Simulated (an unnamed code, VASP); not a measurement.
NaYCl6: VASP beside the unnamed code

File INCAR:

```
ALGO = Normal
EDIFF = 1E-7
EDIFFG = -0.04
ENCUT = 600
GGA = PE
IBRION = 2
ISIF = 3
ISMEAR = 0
LASPH = T
LCHARG = F
LREAL = F
LWAVE = F
NELM = 100
NSW = 90
PREC = Accurate
SIGMA = 0.1
```

The input KPOINTS:

```
k-points
0
Gamma
  4 4 4
```

POSCAR

```
NaYCl6
1.0
    0.0000000000      4.7487956500      4.7487956500
    4.7487956500      0.0000000000      4.7487956500
    4.7487956500      4.7487956500      0.0000000000
Na Y Cl
1 1 6
Direct
    0.5000000000      0.5000000000      0.5000000000
    0.0000000000      0.0000000000      0.0000000000
    0.7500000000      0.2500000000      0.2500000000
    0.2500000000      0.7500000000      0.7500000000
    0.2500000000      0.7500000000      0.2500000000
    0.7500000000      0.2500000000      0.7500000000
    0.2500000000      0.2500000000      0.7500000000
    0.7500000000      0.7500000000      0.2500000000
```

Input for the unnamed code:

```yaml
crystal:
  lattice:
    - [0.0, 4.74879565, 4.74879565]
    - [4.74879565, 0.0, 4.74879565]
    - [4.74879565, 4.74879565, 0.0]
  atoms:
    - { symbol: Na, position: [0.5, 0.5, 0.5] }
    - { symbol: "Y", position: [0.0, 0.0, 0.0] }
    - { symbol: Cl, position: [0.75, 0.25, 0.25] }
    - { symbol: Cl, position: [0.25, 0.75, 0.75] }
    - { symbol: Cl, position: [0.25, 0.75, 0.25] }
    - { symbol: Cl, position: [0.75, 0.25, 0.75] }
    - { symbol: Cl, position: [0.25, 0.25, 0.75] }
    - { symbol: Cl, position: [0.75, 0.75, 0.25] }
basis:
  ecutwfc: 420
kpoints:
  mp_grid: { grid: [4, 4, 4] }
hamiltonian:
  xc: pbe
scf:
  occupations: { method: gaussian, width: 0.1 }
  lower_state_search: "off"
output:
  forces: true
  stress: true
  eigenvalues: true
relax:
  adjacent_minimum: "off"
  f_tol: 0.04
  max_steps: 70
  cell: { stress_tol: 0.4 }
```

Alike in both runs: task relaxation of cell and atoms; functional PBE; k mesh 4 × 4 × 4; occupations gaussian, width 0.1 eV; no spin polarisation.

|  | VASP | unnamed code |
| --- | --- | --- |
| version | VASP 6.6.1 | unnamed code |
| potentials or method | VASP PAW PBE potentials, release 64 (Na_pv, Y_sv, Cl), cutoff 600 eV | scalar-relativistic, plane waves, PAW |
| valence electrons in the cell | 60 | 62 |

```csv
,VASP,unnamed code,unnamed code less VASP
"gap on the k mesh at the Fermi level, each at its own relaxed structure (eV)",none,none,-
relaxed volume (Å³/atom),39.17,38.95,-0.214
relaxed length of the cell vector where the two differ most in proportion (Å),7.624,7.610,-0.0139
```

A gap of «none» marks a metal or a gap that the smearing closes. VASP's potentials hold 60 valence electrons a cell and the unnamed code's 62, so a difference there can come from the potentials and not from the codes.

Noted on VASP's run: the volume moved by over 15 %.

Time and hardware:

- unnamed code: 36 s of wall time on 1 thread of an Arm Neoverse V1, started by `dft run input.yaml --threads 1 --pin off --max-ram 2048MiB --backend cpu --events-out ev --progress --plain --runs-dir out`.

Each time is that of a single run on a shared host, so it is rough. The unnamed code's time covers its whole relaxation, of 7 steps. The unnamed code was a development build. These times show the scale of the cost.
